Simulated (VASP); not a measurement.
# Al32H (a cell with a defect) in VASP: single point with PBE+D3(BJ)

Aim: the single point of Al32H (a cell with a defect) with PBE+D3(BJ).

Program: VASP 6.6.1. These are calculated values, not measurements. Logs are shortened: lines on timing, memory, paths and dates and some standing lists are left out, and cuts for length are marked.

### 1 The cell of the first run

The cell holds a defect, 33 atoms: a = 8.100 Å, b = 8.100 Å, c = 8.100 Å, α = 90.00°, β = 90.00°, γ = 90.00°.

### 2 Single point, PBE+D3(BJ)

INCAR

```
SYSTEM = Al32H
ALGO = Normal
EDIFF = 1E-6
ENCUT = 400
GGA = PE
GGA_COMPAT = .FALSE.
ISIF = 2
ISMEAR = -1
IVDW = 12
LASPH = .TRUE.
LCHARG = .TRUE.
LELF = .TRUE.
LREAL = Auto
LVHAR = .TRUE.
LWAVE = .FALSE.
NBANDS = 70
NELM = 120
PREC = Accurate
SIGMA = 0.15
```

KPOINTS

```
k-points
0
G
  3 3 3
  0 0 0
```

POSCAR

```
Al32H
1.0
    8.1000000000      0.0000000000      0.0000000000
    0.0000000000      8.1000000000      0.0000000000
    0.0000000000      0.0000000000      8.1000000000
Al H
32 1
Direct
    0.4991295062     -0.0000713580      0.0001162963
    0.7501314815      0.2484880247      0.0001708642
    0.7501450617     -0.0001170370      0.2486582716
    0.0011087654     -0.0000761728      0.0001238272
    0.2501632099      0.2489665432      0.0001217284
    0.4986944444      0.4999333333      0.0001920988
    0.7501418519      0.7513949383      0.0001851852
    0.2501571605     -0.0000718519      0.2491039506
    0.5006711111      0.2503638272      0.2506225926
    0.7501148148      0.4999497531      0.2447930864
    0.4987020988     -0.0001190123      0.5001092593
    0.7501030864      0.2441759259      0.5000744444
    0.7501283951     -0.0001027160      0.7515351852
    0.0015651852      0.4999437037      0.0001620988
    0.2501583951      0.7509259259      0.0001181481
   -0.0002534568      0.2503623457      0.2505788889
    0.2502509877      0.4999346914      0.2486424691
    0.5006750617      0.7494402469      0.2506223457
    0.0015595062     -0.0001002469      0.5000925926
    0.2502271605      0.2484809877      0.5000969136
    0.4948953086      0.4999493827      0.5000840741
    0.7501133333      0.7553348148      0.5000823457
    0.2501645679     -0.0000755556      0.7510723457
    0.5006362963      0.2503676543      0.7496918519
    0.7500986420      0.4999576543      0.7559904938
   -0.0002529630      0.7494461728      0.2506064198
    0.0061340741      0.4999596296      0.5000679012
    0.2502459259      0.7514030864      0.5001046914
   -0.0002291358      0.2503251852      0.7497249383
    0.2502209877      0.4999425926      0.7515479012
    0.5006618519      0.7494392593      0.7496946914
   -0.0002481481      0.7494883951      0.7497024691
    0.7519429630      0.4990924691      0.5014624691
```

Potentials or basis: VASP PAW PBE potentials, release 64 (Al, H).

Launch:

```
cat potpaw_PBE.64/Al/POTCAR potpaw_PBE.64/H/POTCAR > POTCAR
mpirun -np 1 vasp_std > vasp.out
```

OUTCAR:

```text
SYSTEM = Al32H
   EDIFF = 1E-6
   ENCUT = 400
   GGA = PE
   ISIF = 2
   ISMEAR = -1
   IVDW = 12
   LASPH = .TRUE.
   LREAL = Auto
   NELM = 120
   PREC = Accurate
 IVDW          = 12

 ion  position               nearest neighbor table
   1  0.499  1.000  0.000-   8 2.85  15 2.85   5 2.85  23 2.85   7 2.86   3 2.86   2 2.86  13 2.86
                            24 2.87  31 2.87   9 2.87  18 2.87
   2  0.750  0.248  0.000-  25 2.84  10 2.84   3 2.85  13 2.85   4 2.86   1 2.86   9 2.86  24 2.86
                            16 2.86  29 2.86   6 2.88  14 2.88
   3  0.750  1.000  0.249-  12 2.84  22 2.84   7 2.85   2 2.85   4 2.86   1 2.86  18 2.86   9 2.86
                            26 2.86  16 2.86  19 2.88  11 2.88
   4  0.001  1.000  0.000-   8 2.85  15 2.85   5 2.85  23 2.85   7 2.86   3 2.86   2 2.86  13 2.86
                            29 2.87  32 2.87  16 2.87  26 2.87
   5  0.250  0.249  0.000-   1 2.85   8 2.85  23 2.85   4 2.85  17 2.86   6 2.86  30 2.86  14 2.86
                            29 2.87  16 2.87  24 2.87   9 2.87
   6  0.499  0.500  0.000-  25 2.84  10 2.84  17 2.85  30 2.85   5 2.86  15 2.86  18 2.86   9 2.86
                            31 2.86  24 2.86   2 2.88   7 2.88
   7  0.750  0.751  0.000-  25 2.84  10 2.84   3 2.85  13 2.85   4 2.86   1 2.86  18 2.86  31 2.86
                            26 2.86  32 2.86  14 2.88   6 2.88
   8  0.250  1.000  0.249-   1 2.85  15 2.85   5 2.85   4 2.85  28 2.86  20 2.86  11 2.86  19 2.86
                            16 2.87  26 2.87   9 2.87  18 2.87
   9  0.501  0.250  0.251-  12 2.86  10 2.86  21 2.86   2 2.86  20 2.86   3 2.86  11 2.86  17 2.86
[... 32 lines left out ...]
                            29 2.86  21 2.93  22 2.93  12 2.93  27 2.93
  26  1.000  0.749  0.251-  27 2.86  22 2.86  10 2.86  19 2.86  14 2.86  28 2.86  17 2.86   7 2.86
                             3 2.86   8 2.87  15 2.87   4 2.87
  27  0.006  0.500  0.500-  33 2.06  17 2.84  28 2.84  30 2.84  20 2.84  26 2.86  16 2.86  32 2.86
                            29 2.86  10 2.93  22 2.93  12 2.93  25 2.93
  28  0.250  0.751  0.500-  27 2.84  21 2.84  11 2.85  19 2.85  23 2.86   8 2.86  18 2.86  26 2.86
                            31 2.86  32 2.86  30 2.88  17 2.88
  29  1.000  0.250  0.750-  27 2.86  25 2.86  12 2.86  14 2.86  19 2.86  30 2.86  13 2.86  20 2.86
                             2 2.86   5 2.87  23 2.87   4 2.87
  30  0.250  0.500  0.752-  27 2.84  21 2.84   6 2.85  14 2.85   5 2.86  15 2.86  31 2.86  24 2.86
                            32 2.86  29 2.86  28 2.88  20 2.88
  31  0.501  0.749  0.750-  25 2.86  22 2.86  21 2.86  13 2.86  30 2.86   7 2.86   6 2.86  28 2.86
                            11 2.86   1 2.87  15 2.87  23 2.87
  32  1.000  0.749  0.750-  27 2.86  25 2.86  22 2.86  14 2.86  30 2.86  19 2.86  13 2.86  28 2.86
                             7 2.86  15 2.87  23 2.87   4 2.87
  33  0.752  0.499  0.501-  27 2.06  25 2.06  12 2.06  22 2.08  10 2.08  21 2.08

  LATTYP: Found a simple cubic cell.
 ALAT       =     8.1000000000

  Lattice vectors:

 A1 = (   8.1000000000,   0.0000000000,   0.0000000000)
 A2 = (   0.0000000000,   8.1000000000,   0.0000000000)
 A3 = (   0.0000000000,   0.0000000000,   8.1000000000)

Analysis of symmetry for initial positions (statically):
[... 195 lines left out ...]
     AMIX     =   0.40;   BMIX     =  1.00
     AMIX_MAG =   1.60;   BMIX_MAG =  1.00
  volume/ion in A,a.u.               =      16.10       108.68
  Fermi-wavevector in a.u.,A,eV,Ry     =   0.928639  1.754874 11.733269  0.862371
  Thomas-Fermi vector in A             =   2.054837
   LORBIT       =      0    0 simple, 1 ext, 2 COOP (PROOUT), +10 PAW based schemes
   GGA     = PE    functional components
   LHFCALC =     F    Hartree Fock is set to
   AEXX    =    0.0000 exact exchange contribution
   IVDW    =    12    specifies the selected vdW correction
   LEPSILON=     F    determine dielectric tensor
   LRPA    =     F    only Hartree local field effects (RPA)
 non-spin polarized calculation
  energy-cutoff  :      400.00
  volume of cell :      531.44
 maximum number of plane-waves:      9771
 NGX is ok and might be reduce to    54

 number of electron      97.0000004 magnetization

 Free energy of the ion-electron system (eV)
  ---------------------------------------------------
  ext. energy  EPLUGINS =         0.00000000
  ---------------------------------------------------
  free energy    TOTEN  =      -123.55050234 eV

  energy without entropy =     -122.84422957  energy(sigma->0) =     -123.19736596

 E-fermi :   7.9081     XC(G=0): -10.1960

 val. band max:        7.7215587104   @ k =  -0.3333  -0.3333   0.3333
 cond. band min:       7.9936971169   @ k =   0.0000   0.3333   0.0000
 fundamental gap:      0.2721384065
 Fermi energy:         7.9081314058

 k-point     1 :       0.0000    0.0000    0.0000
  band No.  band energies     occupation
      1      -3.2859      2.00000
      2      -1.6590      2.00000
      3      -0.9190      2.00000
      4      -0.9189      2.00000
      5      -0.8954      2.00000
      6      -0.8953      2.00000
[... 871 lines left out ...]
     59       9.7702      0.00001
     60       9.7702      0.00001
 [bands above 60 left out]

------------------------ aborting loop because EDIFF is reached ----------------------------------------

 Edisp (eV)  -10.83339

 E8    (eV) :    -4.8238

  FORCE on cell =-STRESS in cart. coord.  units (eV):
  Direction    XX          YY          ZZ          XY          YZ          ZX
  --------------------------------------------------------------------------------------
  -------------------------------------------------------------------------------------
  Total     -11.33969   -11.34346   -11.34328     0.00077     0.00054    -0.00082
  in kB     -34.18667   -34.19801   -34.19749     0.00233     0.00162    -0.00246
  external pressure =      -34.19 kB  Pullay stress =        0.00 kB

 VOLUME and BASIS-vectors are now :
 -----------------------------------------------------------------------------
  energy-cutoff  :      400.00
  volume of cell :      531.44
      direct lattice vectors                 reciprocal lattice vectors
     8.100000000  0.000000000  0.000000000     0.123456790  0.000000000  0.000000000
     0.000000000  8.100000000  0.000000000     0.000000000  0.123456790  0.000000000
     0.000000000  0.000000000  8.100000000     0.000000000  0.000000000  0.123456790

 POSITION                                       TOTAL-FORCE (eV/Angst)
 -----------------------------------------------------------------------------------
      4.04295      8.09942      0.00094         0.001279     -0.000154      0.000157
      6.07607      2.01275      0.00138         0.000500      0.000027      0.000626
      6.07617      8.09905      2.01413         0.000338     -0.000049      0.000983
      0.00898      8.09938      0.00100        -0.000576     -0.000036     -0.000119
      2.02632      2.01663      0.00099         0.000369     -0.000461      0.000190
      4.03942      4.04946      0.00156         0.003344     -0.000208      0.000116
[... 25 lines left out ...]
      8.09799      6.07086      6.07259         0.000625      0.000841      0.000391
      6.09074      4.04265      4.06185        -0.002541      0.001202     -0.001965
 -----------------------------------------------------------------------------------
    total drift:                                0.002041     -0.001665      0.001936

  FREE ENERGIE OF THE ION-ELECTRON SYSTEM (eV)
  ---------------------------------------------------
  free  energy   TOTEN  =      -134.3838924209 eV

  energy  without entropy=     -133.6776196501  energy(sigma->0) =     -134.03075604
```

stdout:

```text
POSCAR found type information on POSCAR AlH
 POSCAR found :  2 types and      33 ions
 scaLAPACK will be used
 LDA part: xc-table for (Slater+PW92), standard interpolation
 POSCAR, INCAR and KPOINTS ok, starting setup
 FFT: planning ... GRIDC
 FFT: planning ... GRID_SOFT
 FFT: planning ... GRID
 WAVECAR not read
 entering main loop
```

It took 7.7 min on 1 thread of Oxide Virtual Turin-like, shared host; peak memory 0.46 GiB.

What came out:

```
Free energy                : -134.3839 eV
Pressure                   : -3.4 GPa
Largest force              : 0.010 eV/Å
Band gap on the k mesh     : zero (an odd number of electrons rules out a gap without spin polarisation)
Dispersion energy per atom : -0.328 eV
```

Forces on the atoms (eV/Å):
```
Al   0.001  0.000  0.000
Al   0.001  0.000  0.001
Al   0.000  0.000  0.001
Al  -0.001  0.000  0.000
Al   0.000  0.000  0.000
Al   0.003  0.000  0.000
Al   0.000 -0.001  0.000
Al   0.001  0.000  0.000
Al  -0.004 -0.002 -0.003
Al   0.003 -0.002 -0.010
Al   0.003  0.000  0.000
Al   0.003 -0.002  0.003
Al   0.001  0.000  0.000
Al  -0.001  0.000  0.001
Al   0.001  0.000  0.000
Al   0.001 -0.001 -0.002
Al   0.000  0.000  0.001
Al  -0.004  0.003 -0.003
Al  -0.001 -0.001  0.001
Al   0.001  0.000  0.000
Al  -0.010 -0.001  0.002
Al   0.003  0.008  0.002
Al   0.000  0.000  0.001
Al  -0.003 -0.002  0.001
Al   0.003 -0.002  0.000
Al   0.002  0.002 -0.002
Al  -0.001 -0.002  0.003
Al   0.001 -0.001  0.000
Al   0.000  0.000  0.000
Al   0.001  0.000  0.000
Al  -0.003  0.002  0.002
Al   0.001  0.001  0.000
H   -0.003  0.001 -0.002
```

The gap in the log of VASP goes by the Fermi energy; the results here count the filled bands.